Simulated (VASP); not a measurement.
# Zn (Fd-3m) in VASP: notebook

The runs below take Zn through electric field gradients, with PBE.

All numbers are computed with VASP 6.6.1; they aren't measurements. Logs are shortened: lines on timing, memory, paths and dates and some standing lists are left out, and cuts for length are marked.

## (1) The cell of the first run

Symmetry: Fd-3m, No. 227, cubic system. Conventional cell: a = 5.719 Å, b = 5.719 Å, c = 5.719 Å, α = 90.00°, β = 90.00°, γ = 90.00°. Zn (site symmetry -43m) has 4 Zn at 2.48 Å within 3.3 Å.

## (2) Electric field gradients, PBE (volume scaled by 0.95)

INCAR

```
PREC = Accurate ; ENCUT = 520
EDIFF = 1E-8 ; ISMEAR = -1
SIGMA = 0.05 ; LREAL = False
LASPH = True ; NELM = 80
ALGO = Normal ; ISIF = 2
LWAVE = False ; LCHARG = False
GGA = PE ; LEFG = True
NBANDS = 19
```

KPOINTS

```
Automatic mesh
0
Gamma
  11 11 11
```

POSCAR

```
Zn
1.0
    0.0000000000      2.8595864212      2.8595864212
    2.8595864212      0.0000000000      2.8595864212
    2.8595864212      2.8595864212      0.0000000000
Zn
2
Direct
    0.0000000000      0.0000000000      0.0000000000
    0.2500000000      0.2500000000      0.2500000000
```

Potentials or basis: VASP PAW PBE potentials, release 64 (Zn).

On the command line:

```
$ cat potpaw_PBE.64/Zn/POTCAR > POTCAR
$ mpirun -np 1 vasp_std > vasp.out
```

OUTCAR:

```text
PREC = Accurate
   ENCUT = 520
   EDIFF = 1E-8
   ISMEAR = -1
   LREAL = False
   LASPH = True
   NELM = 80
   ISIF = 2
   GGA = PE

 ion  position               nearest neighbor table
   1  0.000  0.000  0.000-   2 2.48   2 2.48   2 2.48   2 2.48
   2  0.250  0.250  0.250-   1 2.48   1 2.48   1 2.48   1 2.48

  LATTYP: Found a face centered cubic cell.
 ALAT       =     5.7191728424

  Lattice vectors:

 A1 = (   0.0000000000,   2.8595864212,   2.8595864212)
 A2 = (   2.8595864212,   0.0000000000,   2.8595864212)
 A3 = (   2.8595864212,   2.8595864212,   0.0000000000)

Analysis of symmetry for initial positions (statically):
=====================================================================
 Subroutine PRICEL returns:
 Original cell was already a primitive cell.

 Routine SETGRP: Setting up the symmetry group for a
 face centered cubic supercell.

 Subroutine GETGRP returns: Found 48 space group operations
 (whereof 24 operations were pure point group operations)
 out of a pool of 48 trial point group operations.

The static configuration has the point symmetry T_d .
 The point group associated with its full space group is O_h .

Analysis of symmetry for dynamics (positions and initial velocities):
=====================================================================
 Subroutine PRICEL returns:
 Original cell was already a primitive cell.

 Routine SETGRP: Setting up the symmetry group for a
 face centered cubic supercell.

 Subroutine GETGRP returns: Found 48 space group operations
 (whereof 24 operations were pure point group operations)
 out of a pool of 48 trial point group operations.

The dynamic configuration has the point symmetry T_d .
 The point group associated with its full space group is O_h .

 Subroutine INISYM returns: Found 48 space group operations
 (whereof 24 operations are pure point group operations),
 and found     1 'primitive' translations

----------------------------------------------------------------------------------------

                                     Primitive cell

  volume of cell :      46.7670

  direct lattice vectors                    reciprocal lattice vectors
     0.000000000  2.859586421  2.859586421    -0.174850460  0.174850460  0.174850460
     2.859586421  0.000000000  2.859586421     0.174850460 -0.174850460  0.174850460
     2.859586421  2.859586421  0.000000000     0.174850460  0.174850460 -0.174850460

  length of vectors
     4.044065900  4.044065900  4.044065900     0.302849880  0.302849880  0.302849880

  position of ions in fractional coordinates (direct lattice)
     0.000000000  0.000000000  0.000000000
     0.250000000  0.250000000  0.250000000

  ion indices of the primitive-cell ions
   primitive index   ion index
                 1           1
                 2           2

----------------------------------------------------------------------------------------

 KPOINTS: Automatic mesh

Automatic generation of k-mesh.
 Grid dimensions read from file:
 generate k-points for:   11   11   11

 Generating k-lattice:

  Cartesian coordinates                     Fractional coordinates (reciprocal lattice)
    -0.015895496  0.015895496  0.015895496     0.090909091  0.000000000  0.000000000
     0.015895496 -0.015895496  0.015895496     0.000000000  0.090909091  0.000000000
     0.015895496  0.015895496 -0.015895496     0.000000000  0.000000000  0.090909091

  Length of vectors
     0.027531807  0.027531807  0.027531807

  Shift w.r.t. Gamma in fractional coordinates (k-lattice)
     0.000000000  0.000000000  0.000000000

 Subroutine IBZKPT returns following result:
 ===========================================

 Found     56 irreducible k-points:

 Following reciprocal coordinates:
            Coordinates               Weight
  0.000000  0.000000  0.000000      1.000000
  0.090909  0.000000  0.000000      8.000000
  0.181818  0.000000  0.000000      8.000000
  0.272727  0.000000  0.000000      8.000000
  0.363636  0.000000  0.000000      8.000000
  0.454545  0.000000  0.000000      8.000000
[... 16 lines left out ...]
 -0.272727  0.181818  0.000000     24.000000
 -0.181818  0.181818  0.000000     12.000000
 [... further k-points ...]
   k-points           NKPTS =     56   k-points in BZ     NKDIM =     56   number of bands    NBANDS=     19
   number of dos      NEDOS =    301   number of ions     NIONS =      2
   total plane-waves  NPLWV =  27000
   dimension x,y,z NGX =    30 NGY =   30 NGZ =   30
   dimension x,y,z NGXF=    60 NGYF=   60 NGZF=   60
   ions per type =               2
   NGX,Y,Z   is equivalent  to a cutoff of  12.33, 12.33, 12.33 a.u.
   NGXF,Y,Z  is equivalent  to a cutoff of  24.67, 24.67, 24.67 a.u.
 SYSTEM =  unknown system
   PREC   = accura    normal or accurate (medium, high low for compatibility)
   ISTART =      0    job   : 0-new  1-cont  2-samecut
   ICHARG =      2    charge: 1-file 2-atom 10-const
   ISPIN  =      1    spin polarized calculation?
   LNONCOLLINEAR =      F non collinear calculations
   LSORBIT =      F    spin-orbit coupling
   LASPH  =      T    aspherical Exc in radial PAW
   ENCUT  =  520.0 eV  38.22 Ry    6.18 a.u.   7.52  7.52  7.52*2*pi/ulx,y,z
   NELM   =     80;   NELMIN=  2; NELMDL= -5     # of ELM steps
   EDIFF  = 0.1E-07   stopping-criterion for ELM
   LREAL  =      F    real-space projection
   EDIFFG = 0.1E-06   stopping-criterion for IOM
   NSW    =      0    number of steps for IOM
   IBRION =     -1    ionic relax: 0-MD 1-quasi-New 2-CG
   NFREE  =      0    steps in history (QN), initial steepest desc. (CG)
   ISIF   =      2    stress and relaxation
   ISYM   =      2    0-nonsym 1-usesym 2-fastsym
   POTIM  = 0.5000    time-step for ionic-motion
   TEBEG  =    0.0;   TEEND  =   0.0 temperature during run
   PSTRESS=    0.0 pullay stress
   NELECT =      24.0000    total number of electrons
   NUPDOWN=      -1.0000    fix difference up-down
   EMIN   =  10.00;   EMAX   =-10.00  energy-range for DOS
   EFERMI =   0.00;   METHOD = LEGACY
   ISMEAR =    -1;   SIGMA  =   0.05  broadening in eV -4-tet -1-fermi 0-gaus
   EFERMI_NEDOS =   21; number of points for ismear=-14 and -15
   IALGO  =     38    algorithm
   IMIX   =      4    mixing-type and parameters
     AMIX     =   0.40;   BMIX     =  1.00
     AMIX_MAG =   1.60;   BMIX_MAG =  1.00
  volume/ion in A,a.u.               =      23.38       157.80
  Fermi-wavevector in a.u.,A,eV,Ry     =   1.310686  2.476838 23.373421  1.717898
  Thomas-Fermi vector in A             =   2.441199
   LORBIT       =      0    0 simple, 1 ext, 2 COOP (PROOUT), +10 PAW based schemes
   GGA     = PE    functional components
   LHFCALC =     F    Hartree Fock is set to
   AEXX    =    0.0000 exact exchange contribution
   IVDW    =     0    specifies the selected vdW correction
   LEPSILON=     F    determine dielectric tensor
   LRPA    =     F    only Hartree local field effects (RPA)
 non-spin polarized calculation
  energy-cutoff  :      520.00
  volume of cell :       46.77
 maximum number of plane-waves:      1283
 NGX is ok and might be reduce to    30
   NGX = 15   NGY = 15   NGZ = 15

 number of electron      24.0000035 magnetization

 Free energy of the ion-electron system (eV)
  ---------------------------------------------------
  ext. energy  EPLUGINS =         0.00000000
  ---------------------------------------------------
  free energy    TOTEN  =        -1.27054150 eV

  energy without entropy =       -1.26423831  energy(sigma->0) =       -1.26738991

 E-fermi :   0.4939     XC(G=0):  -9.1899

 val. band max:        0.4677884028   @ k =   0.3636   0.2727   0.0000
 cond. band min:       0.5547452473   @ k =  -0.4545   0.2727   0.0000
 fundamental gap:      0.0869568445
 Fermi energy:         0.4938989615

 k-point     1 :       0.0000    0.0000    0.0000
  band No.  band energies     occupation
      1      -7.2956      2.00000
      2      -7.1358      2.00000
      3      -7.1358      2.00000
      4      -7.1358      2.00000
      5      -7.0936      2.00000
      6      -7.0936      2.00000
[... 11 lines left out ...]
     18       8.1004      0.00000
     19       9.7631      0.00000

 k-point     2 :       0.0909    0.0000    0.0000
  band No.  band energies     occupation
      1      -7.2062      2.00000
      2      -7.1609      2.00000
      3      -7.1609      2.00000
      4      -7.1319      2.00000
      5      -7.0591      2.00000
      6      -7.0591      2.00000
[... 476 lines left out ...]
 k-point    24 :      -0.1818    0.1818    0.0000
  band No.  band energies     occupation
      1      -7.2296      2.00000
      2      -7.1821      2.00000
      3      -7.1076      2.00000
      4      -7.0067      2.00000
      5      -6.9099      2.00000
      6      -6.8266      2.00000
[... 11 lines left out ...]
     18       9.5039      0.00000
     19      10.7381      0.00000

 [... further k-points ...]
[... 5 lines left out ...]
  --------------------------------------------------------------------------------------
  -------------------------------------------------------------------------------------
  Total        0.5140076      0.5140076      0.5140076      0.0000000      0.0000000      0.0000000
  in kB       17.6092330     17.6092330     17.6092330      0.0000000      0.0000000      0.0000000
  external PRESSURE =      17.6092330 kB  Pullay stress =       0.0000000 kB

 VOLUME and BASIS-vectors are now :
 -----------------------------------------------------------------------------
  energy-cutoff  :      520.00
  volume of cell :       46.77
      direct lattice vectors                 reciprocal lattice vectors
     0.000000000  2.859586421  2.859586421    -0.174850460  0.174850460  0.174850460
     2.859586421  0.000000000  2.859586421     0.174850460 -0.174850460  0.174850460
     2.859586421  2.859586421  0.000000000     0.174850460  0.174850460 -0.174850460

 POSITION                                       TOTAL-FORCE (eV/Angst)
 -----------------------------------------------------------------------------------
      0.00000      0.00000      0.00000        -0.000000     -0.000000     -0.000000
      1.42979      1.42979      1.42979         0.000000      0.000000      0.000000
 -----------------------------------------------------------------------------------
    total drift:                                0.000000      0.000000      0.000000

  FREE ENERGIE OF THE ION-ELECTRON SYSTEM (eV)
  ---------------------------------------------------
  free  energy   TOTEN  =        -1.2705415004 eV

  energy  without entropy=       -1.2642383102  energy(sigma->0) =       -1.26738991

 Electric field gradients (V/A^2)
---------------------------------------------------------------------
 ion       V_xx      V_yy      V_zz      V_xy      V_xz      V_yz
---------------------------------------------------------------------
   1      -0.000    -0.000    -0.000    -0.000    -0.000    -0.000
   2      -0.000    -0.000    -0.000    -0.000    -0.000    -0.000
---------------------------------------------------------------------

 Electric field gradients after diagonalization (V/A^2)
 (convention: |V_zz| > |V_xx| > |V_yy|)
----------------------------------------------------------------------
 ion       V_xx      V_yy      V_zz     asymmetry (V_yy - V_xx)/ V_zz
----------------------------------------------------------------------
   1       0.000     0.000    -0.001       0.000
   2       0.000     0.000    -0.001       0.000
----------------------------------------------------------------------

           NMR quadrupolar parameters

 Cq : quadrupolar parameter    Cq=e*Q*V_zz/h
 eta: asymmetry parameters     (V_yy - V_xx)/ V_zz
 Q  : nuclear electric quadrupole moment in mb (millibarn)
----------------------------------------------------------------------
 ion       Cq(MHz)       eta       Q (mb)
----------------------------------------------------------------------
   1      -0.000       0.000       1.000
   2      -0.000       0.000       1.000
----------------------------------------------------------------------
```

Wall time 43 s (1 thread of Intel Xeon Platinum 8488C (Sapphire Rapids), shared host); peak memory 0.18 GiB.

What came out:

| Property | Result |
| --- | --- |
| Free energy | -1.2705 eV |
| Pressure | 1.8 GPa |
| Band gap on the k mesh | zero (band 12 reaches 5.92 eV, above the bottom of band 13 at -0.24 eV) |

Levels at points of the mesh, in eV from the Fermi level:
| k point | band 9 | band 10 | band 11 | band 12 | band 13 | band 14 | band 15 | band 16 |
| --- | --- | --- | --- | --- | --- | --- | --- | --- |
| (0.00, 0.00, 0.00) | -6.99 | -6.77 | -6.77 | 5.43 | 5.43 | 5.43 | 6.89 | 6.89 |

Caveat: without QUAD_EFG the Cq values of the log hold for a quadrupole moment of 1 mb, not for the nuclei.

## (3) Electric field gradients, PBE (volume scaled by 0.975)

INCAR

```
ALGO = Normal
EDIFF = 1E-8
ENCUT = 520
GGA = PE
ISIF = 2
ISMEAR = -1
LASPH = True
LCHARG = False
LEFG = True
LREAL = False
LWAVE = False
NBANDS = 19
NELM = 80
PREC = Accurate
SIGMA = 0.05
```

KPOINTS

```
k-points
0
Gamma
  11 11 11
```

POSCAR

```
Zn
1.0
    0.0000000000      2.8844536383      2.8844536383
    2.8844536383      0.0000000000      2.8844536383
    2.8844536383      2.8844536383      0.0000000000
Zn
2
Direct
    0.0000000000      0.0000000000      0.0000000000
    0.2500000000      0.2500000000      0.2500000000
```

Potentials or basis: VASP PAW PBE potentials, release 64 (Zn).

On the command line:

```
$ cat potpaw_PBE.64/Zn/POTCAR > POTCAR
$ mpirun -np 1 vasp_std > vasp.out
```

OUTCAR:

```text
EDIFF = 1E-8
   ENCUT = 520
   GGA = PE
   ISIF = 2
   ISMEAR = -1
   LASPH = True
   LREAL = False
   NELM = 80
   PREC = Accurate

 ion  position               nearest neighbor table
   1  0.000  0.000  0.000-   2 2.50   2 2.50   2 2.50   2 2.50
   2  0.250  0.250  0.250-   1 2.50   1 2.50   1 2.50   1 2.50

  LATTYP: Found a face centered cubic cell.
 ALAT       =     5.7689072766

  Lattice vectors:

 A1 = (   0.0000000000,   2.8844536383,   2.8844536383)
 A2 = (   2.8844536383,   0.0000000000,   2.8844536383)
[... 742 lines left out ...]
  free  energy   TOTEN  =        -1.2805894073 eV

  energy  without entropy=       -1.2740723117  energy(sigma->0) =       -1.27733086

 Electric field gradients (V/A^2)
---------------------------------------------------------------------
 ion       V_xx      V_yy      V_zz      V_xy      V_xz      V_yz
---------------------------------------------------------------------
   1      -0.000    -0.000     0.000    -0.002    -0.002    -0.002
   2      -0.000     0.000     0.000    -0.002    -0.002    -0.002
---------------------------------------------------------------------

 Electric field gradients after diagonalization (V/A^2)
 (convention: |V_zz| > |V_xx| > |V_yy|)
----------------------------------------------------------------------
 ion       V_xx      V_yy      V_zz     asymmetry (V_yy - V_xx)/ V_zz
----------------------------------------------------------------------
   1       0.002     0.002    -0.005       0.000
   2       0.002     0.002    -0.005       0.000
----------------------------------------------------------------------

           NMR quadrupolar parameters

 Cq : quadrupolar parameter    Cq=e*Q*V_zz/h
 eta: asymmetry parameters     (V_yy - V_xx)/ V_zz
 Q  : nuclear electric quadrupole moment in mb (millibarn)
----------------------------------------------------------------------
 ion       Cq(MHz)       eta       Q (mb)
----------------------------------------------------------------------
   1      -0.000       0.000       1.000
   2      -0.000       0.000       1.000
----------------------------------------------------------------------
```

It took 47 s on 1 thread of Intel Xeon Platinum 8488C (Sapphire Rapids), shared host; peak memory 0.18 GiB.

Results:

```
Free energy            : -1.2806 eV
Pressure               : 0.9 GPa
Band gap on the k mesh : zero (band 12 reaches 5.70 eV, above the bottom of band 13 at -0.30 eV)
```

Caveat: without QUAD_EFG the Cq values of the log hold for a quadrupole moment of 1 mb, not for the nuclei.

(Part 1 of 3 ends here.)
